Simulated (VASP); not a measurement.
Input of a VASP 6.6.1 run:

File INCAR:

```
SYSTEM = SiSn2Ge3
PREC = Accurate
ENCUT = 520
EDIFF = 1E-6
ISMEAR = 0
SIGMA = 0.1
LREAL = .False.
LASPH = .True.
NELM = 80
ALGO = Normal
ISIF = 2
LWAVE = .False.
LCHARG = .False.
GGA = PE
NBANDS = 46
```

File KPOINTS:

```
regular mesh
0
Gamma
  3 3 6
  0 0 0
```

File POSCAR:

```
SiSn2Ge3
1.0
    5.5730939980     -0.0000000025      0.0000000000
   -2.7865469969      4.8264409812      0.0000000000
    0.0000000000      0.0000000000      5.2244699453
Si Sn Ge
1 2 3
Direct
    0.0000000000      0.0000000000      0.0000000000
    0.6666666667      0.3333333333      0.0000000000
    0.3333333333      0.6666666667      0.0000000000
    0.0000000000      0.5000000000      0.5000000000
    0.5000000000      0.0000000000      0.5000000000
    0.5000000000      0.5000000000      0.5000000000
```

Potentials or basis: VASP PAW PBE potentials, release 64 (Si, Sn_d, Ge_d).

Launch:

```bash
$ cat potpaw_PBE.64/Si/POTCAR potpaw_PBE.64/Sn_d/POTCAR potpaw_PBE.64/Ge_d/POTCAR > POTCAR
$ mpirun -np 1 vasp_std > vasp.out
```

Problem. Predict the band gap on the k mesh.

Solution. Zero (bands 37 and 38 overlap by 2.26 eV).

Problem. Estimate the pressure.

Solution. 0.3 GPa.

Stress tensor (GPa, compression positive):
```
0.31 0.00 0.00
0.00 0.31 0.00
0.00 0.00 0.18
```

Caveat: the k points lie up to 0.43 Å⁻¹ apart, too coarse for converged energies and pressures of a metal; spin-orbit coupling is left out, which moves the levels of the heavy elements.

Timing: the PBE single point behind this (6 atoms in its input) took 39 s on one MPI rank of Intel Xeon 6975P-C (Granite Rapids). The host was shared, so the time is rough.
